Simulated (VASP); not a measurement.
Set up this calculation in VASP 6.6.1, as the native input.

- Task: single point
- Functional: r2SCAN
- Potentials or basis: VASP PAW PBE potentials, release 64 (Tl_d, Pt)
- Cutoff: 520 eV
- k mesh: 6 × 6 × 8
- Occupations: gaussian, width 0.05 eV
- Spin: no spin polarisation
- Dipole correction: no
- Further INCAR settings: ALGO = Normal; EDIFF = 1e-06; NBANDS = 44

The system is TlPt.

```xyz
6
Lattice="6.6947 0.0000 0.0000 -3.3473 5.7978 0.0000 0.0000 0.0000 3.8669" Properties=species:S:1:pos:R:3 pbc="T T T"
Tl    3.3473    0.0000    0.0000
Tl    1.6737    2.8989    0.0000
Tl   -1.6737    2.8989    0.0000
Pt    0.0000    0.0000    0.0000
Pt    0.0000    3.8652    1.9334
Pt    3.3473    1.9326    1.9334
```

These files were run (other wordings do the same):

POSCAR

```
TlPt
1.0
    6.6946832823      0.0000000000      0.0000000000
   -3.3473416411      5.7977657927      0.0000000000
    0.0000000000      0.0000000000      3.8668879453
Tl Pt
3 3
Direct
    0.5000000000      0.0000000000      0.0000000000
    0.5000000000      0.5000000000      0.0000000000
    0.0000000000      0.5000000000      0.0000000000
    0.0000000000      0.0000000000      0.0000000000
    0.3333333333      0.6666666667      0.5000000000
    0.6666666667      0.3333333333      0.5000000000
```

INCAR.step1

```
PREC = Accurate ; ENCUT = 520
ISMEAR = 0 ; SIGMA = 0.05
LREAL = False ; LASPH = True
NELM = 100 ; NBANDS = 44
GGA = PE ; ALGO = Normal
EDIFF = 1E-4 ; LWAVE = True
LCHARG = False
```

INCAR.step2

```
PREC = Accurate ; ENCUT = 520
EDIFF = 1E-6 ; ISMEAR = 0
SIGMA = 0.05 ; LREAL = False
LASPH = True ; NELM = 100
ALGO = Normal ; ISIF = 2
LWAVE = False ; LCHARG = False
METAGGA = R2SCAN ; LMIXTAU = True
NBANDS = 44 ; ISTART = 1
```

KPOINTS

```
regular mesh
0
Gamma
  6 6 8
```

Potentials or basis: VASP PAW PBE potentials, release 64 (Tl_d, Pt).

The run is started by

```console
$ cat potpaw_PBE.64/Tl_d/POTCAR potpaw_PBE.64/Pt/POTCAR > POTCAR
$ cp INCAR.step1 INCAR
$ mpirun -np 1 vasp_std > vasp.out
$ cp INCAR.step2 INCAR
$ mpirun -np 1 vasp_std > vasp.out
```

Results of the run:

```
Pressure               : -1.8 GPa
Band gap on the k mesh : zero (an odd number of electrons rules out a gap without spin polarisation)
```

Caveat: the PAW data sets were made with another functional, which shifts forces and pressure a little; spin-orbit coupling is left out, which moves the levels of the heavy elements.

Wall time 17 min on 1 thread of Intel(R) Xeon(R) Platinum 8375C CPU @ 2.90GHz (Ice Lake), on a shared host, peak memory 0.4 GiB.
